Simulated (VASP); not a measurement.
# CmC2 (I4/mmm) in VASP: notebook

Runs on CmC2. Level: PBE+U. Tasks: single point.

Everything below comes from runs of VASP 6.6.1. Logs are shortened: lines on timing, memory, paths and dates and some standing lists are left out, and cuts for length are marked.

### Step 1. The cell of the first run

The structure is tetragonal, space group I4/mmm (No. 139). Conventional cell: a = 3.786 Å, b = 3.786 Å, c = 6.357 Å, α = 90.00°, β = 90.00°, γ = 90.00°. Within 3.3 Å of Cm (site symmetry 4/mmm) lie 10 C at 2.53 to 2.76 Å. Within 1.7 Å of C (site symmetry 4mm) lie 1 C at 1.30 Å.

### Step 2. Single point, PBE+U, collinear spin

Contents of INCAR:

```
PREC = Accurate ; ENCUT = 520
EDIFF = 1E-6 ; ISMEAR = 0
SIGMA = 0.05 ; LREAL = False
LASPH = True ; NELM = 150
ALGO = Normal ; ISIF = 2
LWAVE = False ; LCHARG = False
ISPIN = 2 ; MAGMOM = 7 -7 0 0 0 0
LORBIT = 11 ; LMAXMIX = 6
LDAU = True ; LDAUTYPE = 2
LDAUL = 3 -1 ; LDAUU = 4 0
LDAUJ = 0 0 ; LDAUPRINT = 1
GGA = PE ; NBANDS = 39
```

Contents of KPOINTS:

```
regular mesh
0
Gamma
  4 4 4
```

Contents of POSCAR:

```
CmC2
1.0
    0.0000000000      3.7863020601      0.0000000000
    3.7863020601      0.0000000000      0.0000000000
    3.7863020601      3.7863020601     -6.3574902125
Cm C
2 4
Direct
    1.0000000000      1.0000000000      0.0000000000
    1.0000000000      1.0000000000      0.5000000000
    0.3975709332      0.3975709332      0.6024290668
    0.6024290668      0.6024290668      0.3975709332
    0.3975709332      0.3975709332      0.1024290668
    0.6024290668      0.6024290668      0.8975709332
```

Potentials or basis: VASP PAW PBE potentials, release 64 (Cm, C).

Started as:

```console
$ cat potpaw_PBE.64/Cm/POTCAR potpaw_PBE.64/C/POTCAR > POTCAR
$ mpirun -np 1 vasp_std > vasp.out
```

OUTCAR:

```text
PREC = Accurate
   ENCUT = 520
   EDIFF = 1E-6
   ISMEAR = 0
   LREAL = False
   LASPH = True
   NELM = 150
   ISIF = 2
   ISPIN = 2
   LORBIT = 11
   GGA = PE

 ion  position               nearest neighbor table
   1  0.000  0.000  0.000-   3 2.53   4 2.53   6 2.76   6 2.76   5 2.76   6 2.76   5 2.76   5 2.76
                             6 2.76   5 2.76
   2  0.000  0.000  0.500-   5 2.53   6 2.53   3 2.76   4 2.76   4 2.76   4 2.76   3 2.76   3 2.76
                             4 2.76   3 2.76
   3  0.398  0.398  0.602-   4 1.30   1 2.53   2 2.76   2 2.76   2 2.76   2 2.76
   4  0.602  0.602  0.398-   3 1.30   1 2.53   2 2.76   2 2.76   2 2.76   2 2.76
   5  0.398  0.398  0.102-   6 1.30   2 2.53   1 2.76   1 2.76   1 2.76   1 2.76
   6  0.602  0.602  0.898-   5 1.30   2 2.53   1 2.76   1 2.76   1 2.76   1 2.76

  LATTYP: Found a simple tetragonal cell.
 ALAT       =     3.7863020601
 C/A-ratio  =     1.6790763419

  Lattice vectors:

 A1 = (   0.0000000000,   3.7863020601,   0.0000000000)
 A2 = (   3.7863020601,   0.0000000000,   0.0000000000)
 A3 = (   0.0000000000,   0.0000000000,  -6.3574902125)

Analysis of symmetry for initial positions (statically):
=====================================================================
 Subroutine PRICEL returns following result:

  LATTYP: Found a body centered tetragonal cell.
 ALAT       =     3.7863020601
 C/A-ratio  =     1.6790763419
[... 12 lines left out ...]
 Subroutine GETGRP returns: Found 16 space group operations
 (whereof 16 operations were pure point group operations)
 out of a pool of 16 trial point group operations.

The static configuration has the point symmetry D_4h.

Analysis of symmetry for dynamics (positions and initial velocities):
=====================================================================
 Subroutine PRICEL returns following result:

  LATTYP: Found a body centered tetragonal cell.
 ALAT       =     3.7863020601
 C/A-ratio  =     1.6790763419
[... 12 lines left out ...]
 Subroutine GETGRP returns: Found 16 space group operations
 (whereof 16 operations were pure point group operations)
 out of a pool of 16 trial point group operations.

The dynamic configuration has the point symmetry D_4h.

Analysis of structural, dynamic, and magnetic symmetry:
=====================================================================
 Subroutine PRICEL returns following result:

  LATTYP: Found a body centered tetragonal cell.
 ALAT       =     3.7863020601
 C/A-ratio  =     1.6790763419
[... 12 lines left out ...]
 Subroutine GETGRP returns: Found 16 space group operations
 (whereof 16 operations were pure point group operations)
 out of a pool of 16 trial point group operations.

The overall configuration has the point symmetry D_4h.

 Subroutine INISYM returns: Found 16 space group operations
 (whereof 16 operations are pure point group operations),
 and found     2 'primitive' translations

----------------------------------------------------------------------------------------

                                     Primitive cell
[... 191 lines left out ...]
  0.0000 -0.0000  0.0000  0.0000  0.9882 -0.0000  0.0014
  0.0000  0.0000 -0.0000  0.0000 -0.0000  0.9895  0.0000
  0.0000 -0.0000  0.0000  0.0000  0.0014  0.0000  0.9918

 occupancies and eigenvectors

  o =  0.0040  v =  0.0000 -0.0000  0.0000 -0.0000  0.0000 -1.0000 -0.0000  0.0000  0.0000  0.0000  0.0000  0.0000  0.0000  0.0000      0.0000  0.0000  0.0000  0.0000  0.0000  0.0000  0.0000  0.0000  0.0000  0.0000  0.0000  0.0000  0.0000  0.0000
  o =  0.0067  v = -0.7482  0.0000 -0.6635 -0.0000 -0.0000 -0.0000  0.0000  0.0000  0.0000  0.0000  0.0000  0.0000  0.0000  0.0000      0.0000  0.0000  0.0000  0.0000  0.0000  0.0000  0.0000  0.0000  0.0000  0.0000  0.0000  0.0000  0.0000  0.0000
  o =  0.0067  v =  0.0000  0.0000  0.0000 -0.0000 -0.6635 -0.0000  0.7482  0.0000  0.0000  0.0000  0.0000  0.0000  0.0000  0.0000      0.0000  0.0000  0.0000  0.0000  0.0000  0.0000  0.0000  0.0000  0.0000  0.0000  0.0000  0.0000  0.0000  0.0000
  o =  0.0102  v =  0.0000 -1.0000  0.0000  0.0000 -0.0000  0.0000 -0.0000  0.0000  0.0000  0.0000  0.0000  0.0000  0.0000  0.0000      0.0000  0.0000  0.0000  0.0000  0.0000  0.0000  0.0000  0.0000  0.0000  0.0000  0.0000  0.0000  0.0000  0.0000
  o =  0.0172  v =  0.6635  0.0000 -0.7482 -0.0000 -0.0000 -0.0000  0.0000  0.0000  0.0000  0.0000  0.0000  0.0000  0.0000  0.0000      0.0000  0.0000  0.0000  0.0000  0.0000  0.0000  0.0000  0.0000  0.0000  0.0000  0.0000  0.0000  0.0000  0.0000
  o =  0.0172  v =  0.0000  0.0000  0.0000 -0.0000 -0.7482  0.0000 -0.6635  0.0000  0.0000  0.0000  0.0000  0.0000  0.0000  0.0000      0.0000  0.0000  0.0000  0.0000  0.0000  0.0000  0.0000  0.0000  0.0000  0.0000  0.0000  0.0000  0.0000  0.0000
  o =  0.0352  v =  0.0000 -0.0000  0.0000 -1.0000  0.0000  0.0000 -0.0000  0.0000  0.0000  0.0000  0.0000  0.0000  0.0000  0.0000      0.0000  0.0000  0.0000  0.0000  0.0000  0.0000  0.0000  0.0000  0.0000  0.0000  0.0000  0.0000  0.0000  0.0000
  o =  0.9854  v =  0.0000  0.0000  0.0000  0.0000  0.0000  0.0000  0.0000 -0.0000 -1.0000 -0.0000 -0.0000  0.0000  0.0000 -0.0000      0.0000  0.0000  0.0000  0.0000  0.0000  0.0000  0.0000  0.0000  0.0000  0.0000  0.0000  0.0000  0.0000  0.0000
  o =  0.9877  v =  0.0000  0.0000  0.0000  0.0000  0.0000  0.0000  0.0000 -0.3246  0.0000 -0.9459 -0.0000  0.0001 -0.0000 -0.0000      0.0000  0.0000  0.0000  0.0000  0.0000  0.0000  0.0000  0.0000  0.0000  0.0000  0.0000  0.0000  0.0000  0.0000
  o =  0.9877  v =  0.0000  0.0000  0.0000  0.0000  0.0000  0.0000  0.0000  0.0000  0.0000  0.0001 -0.0000  0.9459 -0.0000 -0.3246      0.0000  0.0000  0.0000  0.0000  0.0000  0.0000  0.0000  0.0000  0.0000  0.0000  0.0000  0.0000  0.0000  0.0000
  o =  0.9895  v =  0.0000  0.0000  0.0000  0.0000  0.0000  0.0000  0.0000  0.0000 -0.0000  0.0000 -0.0000 -0.0000 -1.0000  0.0000      0.0000  0.0000  0.0000  0.0000  0.0000  0.0000  0.0000  0.0000  0.0000  0.0000  0.0000  0.0000  0.0000  0.0000
  o =  0.9901  v =  0.0000  0.0000  0.0000  0.0000  0.0000  0.0000  0.0000 -0.0000 -0.0000 -0.0000  1.0000  0.0000 -0.0000 -0.0000      0.0000  0.0000  0.0000  0.0000  0.0000  0.0000  0.0000  0.0000  0.0000  0.0000  0.0000  0.0000  0.0000  0.0000
  o =  0.9923  v =  0.0000  0.0000  0.0000  0.0000  0.0000  0.0000  0.0000 -0.0541 -0.0000  0.0186  0.0000  0.3241  0.0000  0.9443      0.0000  0.0000  0.0000  0.0000  0.0000  0.0000  0.0000  0.0000  0.0000  0.0000  0.0000  0.0000  0.0000  0.0000
  o =  0.9923  v =  0.0000  0.0000  0.0000  0.0000  0.0000  0.0000  0.0000 -0.9443 -0.0000  0.3241 -0.0000 -0.0186 -0.0000 -0.0541      0.0000  0.0000  0.0000  0.0000  0.0000  0.0000  0.0000  0.0000  0.0000  0.0000  0.0000  0.0000  0.0000  0.0000

 number of electron      52.0000000 magnetization       0.0000000

 Free energy of the ion-electron system (eV)
  ---------------------------------------------------
  ext. energy  EPLUGINS =         0.00000000
  ---------------------------------------------------
  free energy    TOTEN  =       -71.56460462 eV

  energy without entropy =      -71.56175717  energy(sigma->0) =      -71.56318090

 E-fermi :   8.7049     XC(G=0): -11.1456

 val. band max:        8.6915151775   @ k =   0.0000   0.0000   0.2500
 cond. band min:       8.7943268082   @ k =   0.5000   0.5000   0.5000
 fundamental gap:      0.1028116307
 Fermi energy:         8.7048939159

 spin component 1

 k-point     1 :       0.0000    0.0000    0.0000
  band No.  band energies     occupation
      1     -43.6402      1.00000
      2     -39.8570      1.00000
      3     -13.4186      1.00000
      4     -13.4186      1.00000
      5     -13.4034      1.00000
      6     -10.6603      1.00000
[... 727 lines left out ...]
     37      13.6553      0.00000
     38      13.7709      0.00000
 Fermi energy:         8.7048939159

 spin component 2

 k-point     1 :       0.0000    0.0000    0.0000
  band No.  band energies     occupation
      1     -43.6402      1.00000
      2     -39.8570      1.00000
      3     -13.4186      1.00000
      4     -13.4186      1.00000
      5     -13.4034      1.00000
      6     -10.6603      1.00000
[... 727 lines left out ...]
     37      13.6553      0.00000
     38      13.7709      0.00000
 [bands above 38 left out]

------------------------ aborting loop because EDIFF is reached ----------------------------------------

  FORCE on cell =-STRESS in cart. coord.  units (eV):
  Direction    XX          YY          ZZ          XY          YZ          ZX
  --------------------------------------------------------------------------------------
  -------------------------------------------------------------------------------------
  Total       -0.2942525     -0.2942525     -0.1545641      0.0000000      0.0000000      0.0000000
  in kB       -5.1726672     -5.1726672     -2.7170844      0.0000000      0.0000000      0.0000000
  external PRESSURE =      -4.3541396 kB  Pullay stress =       0.0000000 kB

 VOLUME and BASIS-vectors are now :
 -----------------------------------------------------------------------------
  energy-cutoff  :      520.00
  volume of cell :       91.14
      direct lattice vectors                 reciprocal lattice vectors
     0.000000000  3.786302060  0.000000000     0.000000000  0.264109937  0.157294776
     3.786302060  0.000000000  0.000000000     0.264109937  0.000000000  0.157294776
     3.786302060  3.786302060 -6.357490213     0.000000000  0.000000000 -0.157294776

 POSITION                                       TOTAL-FORCE (eV/Angst)
 -----------------------------------------------------------------------------------
      0.00000      0.00000      0.00000         0.000000      0.000000      0.000000
      1.89315      1.89315     -3.17875        -0.000000     -0.000000      0.000000
      3.78630      3.78630     -3.82994         0.000000      0.000000     -0.131093
      3.78630      3.78630     -2.52755        -0.000000     -0.000000      0.131093
      1.89315      1.89315     -0.65119         0.000000      0.000000     -0.131093
      5.67945      5.67945     -5.70630        -0.000000     -0.000000      0.131093
 -----------------------------------------------------------------------------------
    total drift:                                0.000000      0.000000     -0.000000

  FREE ENERGIE OF THE ION-ELECTRON SYSTEM (eV)
  ---------------------------------------------------
  free  energy   TOTEN  =       -71.5646046248 eV

  energy  without entropy=      -71.5617571745  energy(sigma->0) =      -71.56318090

 total charge

# of ion       s       p       d       f       tot
--------------------------------------------------
    1        2.130   6.274   0.737   7.003  16.145
    2        2.130   6.274   0.737   7.003  16.145
    3        0.917   1.577   0.000   0.000   2.494
    4        0.917   1.577   0.000   0.000   2.494
    5        0.917   1.577   0.000   0.000   2.494
    6        0.917   1.577   0.000   0.000   2.494
--------------------------------------------------
tot          7.929  18.855   1.475  14.007  42.266

 magnetization (x)

# of ion       s       p       d       f       tot
--------------------------------------------------
    1        0.018  -0.097   0.163   6.814   6.898
    2       -0.018   0.097  -0.163  -6.814  -6.898
    3       -0.001  -0.002   0.000   0.000  -0.003
    4       -0.001  -0.002   0.000   0.000  -0.003
    5        0.001   0.002   0.000   0.000   0.003
    6        0.001   0.002   0.000   0.000   0.003
--------------------------------------------------
tot          0.000   0.000  -0.000  -0.000  -0.000
```

Run time: 3 min. Hardware: 1 thread of Intel Xeon Platinum 8259CL at 2.50GHz (Skylake/Cascade Lake), shared host; peak memory 0.32 GiB.

Results:

```yaml
Free_energy: -71.5646 eV
Pressure: -0.4 GPa
Largest_force: 0.131 eV/Å
Band_gap_on_the_k_mesh: zero (filled and empty bands overlap)
Net_moment: 0.00 μB per cell
Site_moments: Cm +6.90, -6.90; C -0.00, +0.00 (each value once) μB
Valence_electrons_inside_the_program's_atomic_spheres: Cm 16.14; C 2.49
```

Forces on the atoms (eV/Å):
```
Cm   0.000  0.000  0.000
Cm   0.000  0.000  0.000
C    0.000  0.000 -0.131
C    0.000  0.000  0.131
C    0.000  0.000 -0.131
C    0.000  0.000  0.131
```

Stress tensor (GPa, compression positive):
```
-0.52  0.00  0.00
 0.00 -0.52  0.00
 0.00  0.00 -0.27
```

Eigenvalues of the final occupation matrices:
```csv
site,spin,trace,eigenvalues
site 1 f,1,6.92,0.99 0.99 0.99 0.99 0.99 0.99 0.99
site 1 f,2,0.10,0.00 0.01 0.01 0.01 0.02 0.02 0.04
site 2 f,1,0.10,0.00 0.01 0.01 0.01 0.02 0.02 0.04
site 2 f,2,6.92,0.99 0.99 0.99 0.99 0.99 0.99 0.99
```

Caveat: the k points lie up to 0.41 Å⁻¹ apart, too coarse for converged energies and pressures of a metal; the magnetic or orbital state may not be the lowest; spin-orbit coupling is left out, which moves the levels of the heavy elements; the U is typed as a test and isn't derived for this compound.

### Step 3. Single point, PBE+U, collinear spin

Contents of INCAR:

```
SYSTEM = CmC2
  PREC = Accurate
  ENCUT = 520
  EDIFF = 1E-6
  ISMEAR = 0
  SIGMA = 0.05
  LREAL = .FALSE.
  LASPH = .TRUE.
  NELM = 150
  ALGO = Normal
  ISIF = 2
  LWAVE = .FALSE.
  LCHARG = .TRUE.
  ISPIN = 2
  MAGMOM = 7.38 0 0
  LORBIT = 11
  LMAXMIX = 6
  LDAU = .TRUE.
  LDAUTYPE = 2
  LDAUL = 3 -1
  LDAUU = 4 0
  LDAUJ = 0 0
  LDAUPRINT = 1
  GGA = PE
  LELF = .TRUE.
  LVHAR = .TRUE.
  NBANDS = 24
```

Contents of KPOINTS:

```
regular mesh
0
G
  6 6 6
  0 0 0
```

Contents of POSCAR:

```
CmC2
1.0
   -1.9916135463      1.9916135463      3.2415279277
    1.9916135463     -1.9916135463      3.2415279277
    1.9916135463      1.9916135463     -3.2415279277
Cm C
1 2
Direct
    0.0000000000      0.0000000000      0.0000000000
    0.3993494386      0.3993494386      0.0000000000
    0.6006505614      0.6006505614      0.0000000000
```

Potentials or basis: VASP PAW PBE potentials, release 64 (Cm, C).

Started as:

```console
$ cat potpaw_PBE.64/Cm/POTCAR potpaw_PBE.64/C/POTCAR > POTCAR
$ mpirun -np 1 vasp_std > vasp.out
```

Wall time 72 s (1 thread of Intel Xeon Platinum 8259CL at 2.50GHz (Skylake/Cascade Lake), shared host); peak memory 0.25 GiB.

It converged, with:

```
Free energy                                           : -35.5300 eV
Pressure                                              : -9.0 GPa
Largest force                                         : 0.133 eV/Å
Net moment                                            : 7.09 μB per cell
Site moments                                          : Cm +6.88; C -0.03 μB
Valence electrons inside the program's atomic spheres : Cm 16.00; C 2.46
```

Forces in eV/Å, atoms in the order of the input:
```
Cm   0.000  0.000  0.000
C    0.000  0.000 -0.133
C    0.000  0.000  0.133
```

Stress tensor (GPa, compression positive):
```
-9.10  0.00  0.00
 0.00 -9.10  0.00
 0.00  0.00 -8.69
```

Levels at points of the mesh, in eV from the Fermi level:
Spin up:
```
           k point  band 15  band 16  band 17  band 18  band 19  band 20
(0.00, 0.00, 0.00)    -2.90    -2.90    -0.68    -0.68     0.00     0.91
(0.50, 0.00, 0.00)    -4.85    -2.80     2.03     2.57     2.81     2.96
(0.50, 0.50, 0.00)    -4.29    -3.45    -2.66     2.53     3.30     4.03
(0.50, 0.50, 0.50)    -3.46    -3.28    -1.26     1.39     3.15     3.75
```
Spin down:
| k point | band 6 | band 7 | band 8 | band 9 | band 10 | band 11 | band 12 | band 13 | band 14 | band 15 |
| --- | --- | --- | --- | --- | --- | --- | --- | --- | --- | --- |
| (0.00, 0.00, 0.00) | -5.58 | -5.38 | -3.61 | -3.61 | -0.16 | -0.16 | 1.17 | 1.89 | 1.93 | 2.54 |
| (0.50, 0.00, 0.00) | -7.32 | -5.32 | -4.71 | -2.96 | 0.81 | 1.37 | 2.03 | 2.42 | 2.49 | 2.62 |
| (0.50, 0.50, 0.00) | -5.71 | -4.50 | -4.11 | -3.75 | -2.17 | 2.19 | 2.23 | 2.26 | 2.39 | 2.53 |
| (0.50, 0.50, 0.50) | -6.43 | -3.97 | -3.97 | -3.14 | -0.30 | 2.23 | 2.33 | 2.39 | 2.39 | 2.40 |

Eigenvalues of the final occupation matrices:
| site | spin | trace | eigenvalues |
| --- | --- | --- | --- |
| site 1 f | 1 | 6.94 | 0.99 0.99 0.99 0.99 0.99 0.99 0.99 |
| site 1 f | 2 | 0.07 | 0.00 0.00 0.01 0.01 0.01 0.01 0.03 |

Caveat: the magnetic or orbital state may not be the lowest; the cell stands under tension; spin-orbit coupling is left out, which moves the levels of the heavy elements; the U is typed as a test and isn't derived for this compound.

The gap in the log of VASP goes by the Fermi energy; the results here count the filled bands.